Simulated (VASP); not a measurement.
Write the native input for VASP 6.6.1 that does the following.

```yaml
Task: single point
Functional: PBEsol
Potentials_or_basis: VASP PAW PBE potentials, release 64 (K_sv, Ta_sv_GW, O)
Cutoff: 700 eV
k_mesh: 8 × 8 × 8
Occupations: gaussian, width 0.05 eV
Spin: no spin polarisation
Dipole_correction: no
Further_INCAR_settings: ALGO = Normal; EDIFF = 1e-06; NBANDS = 28
```

The structure of KTaO3 lies in POSCAR:

```
KTaO3
1.0
    3.8451567180      0.0000000000      0.0000000000
    0.0000000000      3.8451567180      0.0000000000
    0.0000000000      0.0000000000      4.1669963353
K Ta O
1 1 3
Direct
    0.5000000000      0.5000000000      0.5000000000
    0.0000000000      0.0000000000      0.0000000000
    0.5000000000      0.0000000000      0.0000000000
    0.0000000000      0.5000000000      0.0000000000
    0.0000000000      0.0000000000      0.5000000000
```

The input as run:

INCAR

```
  PREC = Accurate
  ENCUT = 700
  EDIFF = 1E-6
  ISMEAR = 0
  SIGMA = 0.05
  LREAL = F
  LASPH = T
  NELM = 120
  ALGO = Normal
  ISIF = 2
  LWAVE = F
  LCHARG = F
  GGA = PS
  NBANDS = 28
  GGA_COMPAT = F
```

KPOINTS

```
regular mesh
0
Gamma
  8 8 8
```

Potentials or basis: VASP PAW PBE potentials, release 64 (K_sv, Ta_sv_GW, O).

Launch:

```sh
$ cat potpaw_PBE.64/K_sv/POTCAR potpaw_PBE.64/Ta_sv_GW/POTCAR potpaw_PBE.64/O/POTCAR > POTCAR
$ mpirun -np 1 vasp_std > vasp.out
```

Results of the run:

* Pressure: 8.8 GPa
* Band gap on the k mesh: 2.08 eV (least direct gap 2.58 eV)

Caveat: the stress differs along the axes, from -12 to 19 GPa; the PAW data sets were made with another functional, which shifts forces and pressure a little; spin-orbit coupling is left out, which moves the levels of the heavy elements.

Wall time 5.3 min on 1 thread of AMD EPYC 7R43 64-Core Processor (Zen 3), on a shared host, peak memory 0.3 GiB.
